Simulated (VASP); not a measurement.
# Al (P6_3/mmc) in VASP: notebook

Al is run at these levels: LDA; tasks: elastic constants, vibrations by perturbation theory.

Program: VASP 6.6.1. These are calculated values, not measurements. Logs are shortened: lines on timing, memory, paths and dates and some standing lists are left out, and cuts for length are marked.

**1. The cell of the first run**

The structure is hexagonal, space group P6_3/mmc (No. 194). Conventional cell: a = 2.677 Å, b = 2.677 Å, c = 4.388 Å, α = 90.00°, β = 90.00°, γ = 120.00°. Al (site symmetry -6m2) has 12 Al at 2.68 Å within 3.5 Å.

This isn't the form of Al at room conditions, which is fcc.

**2. Elastic constants, LDA**

Input file INCAR:

```
PREC = Accurate
ENCUT = 600
EDIFF = 1E-8
ISMEAR = -1
SIGMA = 0.15
LREAL = False
LASPH = True
NELM = 80
ALGO = Normal
ISIF = 3
LWAVE = False
LCHARG = True
GGA = CA
NBANDS = 10
IBRION = 6
NFREE = 2
POTIM = 0.015
NSW = 1
```

Input file KPOINTS:

```
Automatic mesh
0
Gamma
  18 18 10
```

Input file POSCAR:

```
Al
1.0
    2.6766950734      0.0000000000      0.0000000000
   -1.3383475367      2.3180859317      0.0000000000
    0.0000000000      0.0000000000      4.3883658606
Al
2
Direct
    0.6666666667      0.3333333333      0.7500000000
    0.3333333333      0.6666666667      0.2500000000
```

Potentials or basis: VASP PAW LDA potentials, release 64 (Al).

On the command line:

```sh
> cat potpaw_LDA.64/Al/POTCAR > POTCAR
> mpirun -np 1 vasp_std > vasp.out
```

OUTCAR:

```text
PREC = Accurate
   ENCUT = 600
   EDIFF = 1E-8
   ISMEAR = -1
   LREAL = False
   LASPH = True
   NELM = 80
   ISIF = 3
   GGA = CA
   IBRION = 6
   NFREE = 2
   POTIM = 0.015
   NSW = 1

 ion  position               nearest neighbor table
   1  0.667  0.333  0.750-   2 2.68   2 2.68   2 2.68   2 2.68   2 2.68   2 2.68
   2  0.333  0.667  0.250-   1 2.68   1 2.68   1 2.68   1 2.68   1 2.68   1 2.68

  LATTYP: Found a hexagonal cell.
 ALAT       =     2.6766950734
 C/A-ratio  =     1.6394717143

  Lattice vectors:

 A1 = (   2.6766950734,   0.0000000000,   0.0000000000)
 A2 = (  -1.3383475367,   2.3180859317,   0.0000000000)
 A3 = (   0.0000000000,   0.0000000000,   4.3883658606)

Analysis of symmetry for initial positions (statically):
=====================================================================
 Subroutine PRICEL returns:
 Original cell was already a primitive cell.

 Routine SETGRP: Setting up the symmetry group for a
 hexagonal supercell.

 Subroutine GETGRP returns: Found 24 space group operations
 (whereof 12 operations were pure point group operations)
 out of a pool of 24 trial point group operations.

The static configuration has the point symmetry D_3d.
 The point group associated with its full space group is D_6h.

Analysis of symmetry for dynamics (positions and initial velocities):
=====================================================================
 Subroutine PRICEL returns:
 Original cell was already a primitive cell.

 Routine SETGRP: Setting up the symmetry group for a
 hexagonal supercell.

 Subroutine GETGRP returns: Found 24 space group operations
 (whereof 12 operations were pure point group operations)
 out of a pool of 24 trial point group operations.

The dynamic configuration has the point symmetry D_3d.
 The point group associated with its full space group is D_6h.

 Subroutine INISYM returns: Found 24 space group operations
 (whereof 12 operations are pure point group operations),
 and found     1 'primitive' translations

----------------------------------------------------------------------------------------

                                     Primitive cell

  volume of cell :      27.2290

  direct lattice vectors                    reciprocal lattice vectors
     2.676695073  0.000000000  0.000000000     0.373595039  0.215695196  0.000000000
    -1.338347537  2.318085932  0.000000000     0.000000000  0.431390393  0.000000000
     0.000000000  0.000000000  4.388365861     0.000000000  0.000000000  0.227875257

  length of vectors
     2.676695073  2.676695073  4.388365861     0.431390393  0.431390393  0.227875257

  position of ions in fractional coordinates (direct lattice)
     0.666666667  0.333333333  0.750000000
     0.333333333  0.666666667  0.250000000

  ion indices of the primitive-cell ions
   primitive index   ion index
                 1           1
                 2           2

----------------------------------------------------------------------------------------

 KPOINTS: Automatic mesh

Automatic generation of k-mesh.
 Grid dimensions read from file:
 generate k-points for:   18   18   10

 Generating k-lattice:

  Cartesian coordinates                     Fractional coordinates (reciprocal lattice)
     0.020755280  0.011983066  0.000000000     0.055555556  0.000000000  0.000000000
[... 107 lines left out ...]

  energy without entropy =       -8.05472138  energy(sigma->0) =       -8.08321299

------------------------ aborting loop because EDIFF is reached ----------------------------------------

  FORCE on cell =-STRESS in cart. coord.  units (eV):
  Direction    XX          YY          ZZ          XY          YZ          ZX
  --------------------------------------------------------------------------------------
  -------------------------------------------------------------------------------------
  Total        3.0937528      3.0937528      3.0950999     -0.0000000      0.0000000      0.0000000
  in kB      182.0392044    182.0392044    182.1184698     -0.0000000      0.0000000      0.0000000
  external PRESSURE =     182.0656262 kB  Pullay stress =       0.0000000 kB
[... 89 lines left out ...]
  FREE ENERGIE OF THE ION-ELECTRON SYSTEM (eV)
  ---------------------------------------------------
  free  energy   TOTEN  =        -8.0606573084 eV

  energy  without entropy=       -8.0045458399  energy(sigma->0) =       -8.03260157

 E-fermi :  10.1302     XC(G=0): -11.1353

 val. band max:       10.1290618306   @ k =   0.3333   0.2222   0.1000
 cond. band min:      10.1689508610   @ k =   0.3333   0.2778   0.5000
 fundamental gap:      0.0398890303
 Fermi energy:        10.1302337068

 k-point     1 :       0.0000    0.0000    0.0000
  band No.  band energies     occupation
      1      -2.4858      2.00000
      2       4.7932      2.00000
      3       5.5706      2.00000
      4      22.0711      0.00000
      5      22.0711      0.00000
      6      22.1732      0.00000
      7      22.1732      0.00000
      8      23.4299      0.00000
      9      26.1220      0.00000
     10      27.5546      0.00000
[... 287 lines left out ...]
 k-point    24 :       0.3889    0.1111    0.0000
  band No.  band energies     occupation
      1       3.0435      2.00000
      2       5.8637      2.00000
      3       9.9387      1.56388
      4      10.8691      0.01441
      5      12.6186      0.00000
      6      12.8087      0.00000
      7      15.2080      0.00000
      8      19.8151      0.00000
      9      21.1468      0.00000
     10      21.9898      0.00000

 [... further k-points ...]

[... ionic steps 4 to 14 ...]

--------------------------------------- Ionic step       15  -------------------------------------------

 number of electron       6.0000000 magnetization

------------------------ aborting loop because EDIFF is reached ----------------------------------------
[... 67 lines left out ...]
--------------------------------------- Ionic step       17  -------------------------------------------

 number of electron       6.0000000 magnetization

 Free energy of the ion-electron system (eV)
  ---------------------------------------------------
  ext. energy  EPLUGINS =         0.00000000
  ---------------------------------------------------
  free energy    TOTEN  =        -8.11070663 eV

  energy without entropy =       -8.05375503  energy(sigma->0) =       -8.08223083

 E-fermi :   9.9470     XC(G=0): -11.0761

 val. band max:        9.9347015338   @ k =   0.2778   0.1111   0.0000
 cond. band min:       9.9531584250   @ k =   0.2778   0.1111   0.3000
 fundamental gap:      0.0184568912
 Fermi energy:         9.9469831429

 k-point     1 :       0.0000    0.0000    0.0000
  band No.  band energies     occupation
      1      -2.5539      2.00000
      2       4.5744      2.00000
      3       5.2114      2.00000
      4      22.0123      0.00000
      5      22.0123      0.00000
      6      22.1260      0.00000
      7      22.1260      0.00000
      8      22.9681      0.00000
      9      25.9711      0.00000
     10      26.5746      0.00000
[... 328 lines left out ...]
  FREE ENERGIE OF THE ION-ELECTRON SYSTEM (eV)
  ---------------------------------------------------
  free  energy   TOTEN  =        -8.1107066343 eV

  energy  without entropy=       -8.0537550278  energy(sigma->0) =       -8.08223083

 INTERNAL STRAIN TENSORS FROM STRAINED CELLS
 ============================================

 INTERNAL STRAIN TENSOR FOR ION    1 for displacements in x,y,z  (eV/Angst):
          X           Y           Z          XY          YZ          ZX
  --------------------------------------------------------------------------------
  x     0.00000    -0.00000     0.00000     1.01229    -0.00000     0.00000
  y     1.01294    -1.01697    -0.00000    -0.00001    -0.00001    -0.00000
  z     0.00000     0.00000     0.00000     0.00000    -0.00892    -0.00000

 INTERNAL STRAIN TENSORS FROM DISPLACED ATOMS
 ============================================

 INTERNAL STRAIN TENSOR FOR ION    1 for displacements in x,y,z  (eV/Angst):
          X           Y           Z          XY          YZ          ZX
  --------------------------------------------------------------------------------
  x     0.00000     0.00000     0.00000     1.00125     0.00000     0.00000
  y     1.00125    -1.00125     0.00000     0.00000     0.00000     0.00000
  z    -0.00000     0.00000     0.00000     0.00000     0.00000     0.00000

 INTERNAL STRAIN TENSOR FOR ION    2 for displacements in x,y,z  (eV/Angst):
          X           Y           Z          XY          YZ          ZX
  --------------------------------------------------------------------------------
  x     0.00000    -0.00000     0.00000    -1.00125     0.00000     0.00000
  y    -1.00125     1.00125     0.00000     0.00000     0.00000     0.00000
  z     0.00000    -0.00000     0.00000     0.00000    -0.00000     0.00000

 Eigenvectors and eigenvalues of the dynamical matrix
 ----------------------------------------------------

   1 f  =   12.677879 THz    79.657462 2PiTHz  422.888517 cm-1    52.431470 meV
             X         Y         Z           dx          dy          dz
      1.338348  0.772695  3.291274    -0.000000    0.000000   -0.707107
     -0.000000  1.545391  1.097091     0.000000    0.000000    0.707107
[... 21 lines left out ...]
   6 f  =    0.000000 THz     0.000000 2PiTHz    0.000000 cm-1     0.000000 meV
             X         Y         Z           dx          dy          dz
      1.338348  0.772695  3.291274     0.000000   -0.000000    0.707107
     -0.000000  1.545391  1.097091    -0.000000    0.000000    0.707107

--------------------------------------------------------------------------------------------------------

 ELASTIC MODULI CONTR FROM IONIC RELAXATION (kBar)
 Direction    XX          YY          ZZ          XY          YZ          ZX
 --------------------------------------------------------------------------------
 XX         -30.8751     30.8751      0.0000     -0.0000      0.0000      0.0000
 YY          30.8751    -30.8751      0.0000     -0.0000     -0.0000      0.0000
 ZZ           0.0000      0.0000      0.0000      0.0000      0.0000      0.0000
 XY          -0.0000     -0.0000      0.0000    -30.8751      0.0000      0.0000
 YZ           0.0000     -0.0000      0.0000      0.0000     -0.0000      0.0000
 ZX           0.0000      0.0000      0.0000      0.0000      0.0000      0.0000
 --------------------------------------------------------------------------------

 TOTAL ELASTIC MODULI (kBar)
 Direction    XX          YY          ZZ          XY          YZ          ZX
 --------------------------------------------------------------------------------
 XX        2122.0523   1025.2952    940.8479     -0.0000      0.0000      0.0000
 YY        1025.2952   2122.0523    940.8479     -0.0000      0.0000      0.0000
 ZZ         940.8479    940.8479   2136.1303     -0.0000      0.0000     -0.0000
 XY           0.0000     -0.0000     -0.0000    548.3786      0.0000      0.0000
 YZ           0.0000     -0.0000      0.0000     -0.0000    286.7596      0.0000
 ZX          -0.0000      0.0000      0.0000      0.0000      0.0000    286.7596
 --------------------------------------------------------------------------------
```

Run time: 8.3 min. Hardware: 1 thread of Intel Xeon 6975P-C (Granite Rapids), shared host; peak memory 0.58 GiB.

Results:

```
Voigt bulk modulus            : 154 GPa
Highest phonon frequency at Γ : 423 cm⁻¹
```

Phonon frequencies in cm⁻¹ (negative: imaginary):
```tsv
q point	frequencies
(0.000, 0.000, 0.000)	0 0 0 196 196 423
```

Elastic tensor in Voigt notation (GPa, in the Cartesian axes of the cell as first typed):
```
230 121 112   0   0   0
121 230 112   0   0   0
112 112 232   0   0   0
  0   0   0  29   0   0
  0   0   0   0  29   0
  0   0   0   0   0  55
```

Clamped-ion elastic tensor (GPa):
```
233 118 112   0   0   0
118 233 112   0   0   0
112 112 232   0   0   0
  0   0   0  29   0   0
  0   0   0   0  29   0
  0   0   0   0   0  58
```

On the elastic constants: the cell is under a pressure of 18.2 GPa, the mean of the first three numbers on the first "in kB" line of OUTCAR. With IBRION = 6, VASP's tables follow a convention in which the nine constants of the upper-left block (C11, C12, …, C33) lack the cell's pressure, while stability, moduli and sound speeds follow from the slopes of stress against strain, which include it. So 18.2 GPa was added to those nine, and the others, such as C44, are unchanged. That makes C11 230 GPa in place of 212, and the Voigt bulk modulus 154 GPa in place of 135. The table in the OUTCAR excerpt is as VASP printed it.

Caveat: the cell is under stress, which shifts elastic constants.

**3. Vibrations by perturbation theory, LDA (16.27 Å³/atom)**

This run uses another cell than the first one, of 16.27 Å³/atom.

Input file INCAR:

```
ALGO = Normal
EDIFF = 1E-8
ENCUT = 520
IBRION = 8
ISIF = 2
ISMEAR = -1
LASPH = T
LCHARG = F
LREAL = F
LWAVE = F
NBANDS = 10
NELM = 60
NSW = 1
PREC = Accurate
SIGMA = 0.15
```

Input file KPOINTS:

```
k-points
0
Gamma
  18 18 10
```

Input file POSCAR:

```
Al
1.0
    2.8351802029      0.0000000000      0.0000000000
   -1.4175901014      2.4553380800      0.0000000000
    0.0000000000      0.0000000000      4.6756823840
Al
2
Direct
    0.6666666667      0.3333333333      0.7500000000
    0.3333333333      0.6666666667      0.2500000000
```

Potentials or basis: VASP PAW LDA potentials, release 64 (Al).

On the command line:

```sh
> cat potpaw_LDA.64/Al/POTCAR > POTCAR
> mpirun -np 1 vasp_std > vasp.out
```

OUTCAR:

```text
EDIFF = 1E-8
   ENCUT = 520
   IBRION = 8
   ISIF = 2
   ISMEAR = -1
   LASPH = T
   LREAL = F
   NELM = 60
   NSW = 1
   PREC = Accurate

 ion  position               nearest neighbor table
   1  0.667  0.333  0.750-   2 2.85   2 2.85   2 2.85   2 2.85   2 2.85   2 2.85
   2  0.333  0.667  0.250-   1 2.85   1 2.85   1 2.85   1 2.85   1 2.85   1 2.85

  LATTYP: Found a hexagonal cell.
 ALAT       =     2.8351802029
 C/A-ratio  =     1.6491658552

  Lattice vectors:
[... 573 lines left out ...]
  1Z     0.000000    0.000000   -4.503278    0.000000   -0.000000    4.503278
  2X     0.959291    0.000000    0.000000   -0.959291   -0.000000    0.000000
  2Y     0.000000    0.959291    0.000000   -0.000000   -0.959291    0.000000
  2Z     0.000000   -0.000000    4.503278    0.000000    0.000000   -4.503278

 Eigenvectors and eigenvalues of the dynamical matrix
 ----------------------------------------------------

   1 f  =    9.032357 THz    56.751974 2PiTHz  301.287005 cm-1    37.354811 meV
             X         Y         Z           dx          dy          dz
      1.417590  0.818446  3.506762     0.000000   -0.000000    0.707107
     -0.000000  1.636892  1.168921     0.000000    0.000000   -0.707107
[... 16 lines left out ...]
   5 f  =    0.000000 THz     0.000000 2PiTHz    0.000002 cm-1     0.000000 meV
             X         Y         Z           dx          dy          dz
      1.417590  0.818446  3.506762     0.707107    0.000001    0.000000
     -0.000000  1.636892  1.168921     0.707107    0.000001    0.000000

   6 f/i=    0.000000 THz     0.000000 2PiTHz    0.000002 cm-1     0.000000 meV
             X         Y         Z           dx          dy          dz
      1.417590  0.818446  3.506762     0.000001   -0.707006   -0.011946
     -0.000000  1.636892  1.168921     0.000001   -0.707006   -0.011946

--------------------------------------------------------------------------------------------------------

 ELASTIC MODULI CONTR FROM IONIC RELAXATION (kBar)
 Direction    XX          YY          ZZ          XY          YZ          ZX
 --------------------------------------------------------------------------------
 XX          -0.3866      0.3866     -0.0000     -0.0000     -0.0000     -0.0000
 YY           0.3866     -0.3866      0.0000     -0.0000      0.0000      0.0000
 ZZ          -0.0000      0.0000     -0.0000      0.0000     -0.0000     -0.0000
 XY          -0.0000     -0.0000      0.0000     -0.3866     -0.0000     -0.0000
 YZ          -0.0000      0.0000     -0.0000     -0.0000     -0.0000     -0.0000
 ZX          -0.0000      0.0000     -0.0000     -0.0000     -0.0000     -0.0000
 --------------------------------------------------------------------------------
```

stdout:

```text
POSCAR found type information on POSCAR Al
 POSCAR found :  1 types and       2 ions
 scaLAPACK will be used
 LDA part: xc-table for (Slater(with rela. corr.)+CA(PZ))
 , standard interpolation
 POSCAR, INCAR and KPOINTS ok, starting setup
 FFT: planning ... GRIDC
 FFT: planning ... GRID_SOFT
 FFT: planning ... GRID
 WAVECAR not read
 entering main loop
 Linear response reoptimize wavefunctions to high precision
 Linear response DOF=           2
 Linear response progress:
 first order change of Fermi-energy  -0.14020E-05
 force on displaced ion       1 direction 1 :  -0.959   0.000   0.000
 Linear response progress:
 first order change of Fermi-energy  -0.76996E-05
 force on displaced ion       1 direction 3 :  -0.000  -0.000  -4.503
 Linear response finished
```

It took 8.1 min on 1 thread of Oxide Virtual Turin-like, shared host; peak memory 0.6 GiB.

Results:

| Property | Result |
| --- | --- |
| Highest phonon frequency at Γ | 301 cm⁻¹ |

Phonon frequencies in cm⁻¹ (negative: imaginary):
| q point | frequencies |
| --- | --- |
| (0.000, 0.000, 0.000) | 0 0 0 139 139 301 |

Caveat: the cell stands under pressure or tension, which shifts response properties.

**4. Elastic constants, LDA**

This run uses another cell than the first one, of 12.40 Å³/atom.

Input file INCAR:

```
SYSTEM = Al
PREC = Accurate
ENCUT = 600
EDIFF = 1E-8
ISMEAR = -1
SIGMA = 0.15
LREAL = .FALSE.
LASPH = .TRUE.
NELM = 100
ALGO = Normal
ISIF = 3
LWAVE = .FALSE.
LCHARG = .FALSE.
IBRION = 6
NFREE = 2
POTIM = 0.015
NSW = 1
```

Input file KPOINTS:

```
Automatic mesh
0
G
  18 18 10
  0 0 0
```

Input file POSCAR:

```
Al
1.0
    2.5960796774      0.0000000000      0.0000000000
   -1.2980398387      2.2482709508      0.0000000000
    0.0000000000      0.0000000000      4.2476213782
Al
2
Direct
    0.6666666667      0.3333333333      0.7500000000
    0.3333333333      0.6666666667      0.2500000000
```

On the command line:

```sh
> cat potpaw_LDA.64/Al/POTCAR > POTCAR
> mpirun -np 1 vasp_std > vasp.out
```

It took 23 min on 1 thread of Oxide Virtual Turin-like, shared host; peak memory 0.41 GiB.

It converged, with:

| Item | Value |
| --- | --- |
| Voigt bulk modulus | 215 GPa |
| Highest phonon frequency at Γ | 494 cm⁻¹ |

Phonon frequencies in cm⁻¹ (negative: imaginary):
```
              q point        frequencies
(0.000, 0.000, 0.000)  0 0 0 228 228 494
```

Elastic tensor in Voigt notation (GPa, in the Cartesian axes of the cell as first typed):
```
329 170 149   0   0   0
170 329 149   0   0   0
149 149 340   0   0   0
  0   0   0  51   0   0
  0   0   0   0  51   0
  0   0   0   0   0  79
```

Clamped-ion elastic tensor (GPa):
```
337 162 149   0   0   0
162 337 149   0   0   0
149 149 340   0   0   0
  0   0   0  51   0   0
  0   0   0   0  51   0
  0   0   0   0   0  88
```

On the elastic constants: here the cell is under a pressure of 35.3 GPa, so 35.3 GPa was added to the nine constants of the upper-left block (C11, C12, …, C33). That makes C11 329 GPa in place of 293, and the Voigt bulk modulus 215 GPa in place of 179.

Caveat: the cell is under stress, which shifts elastic constants.
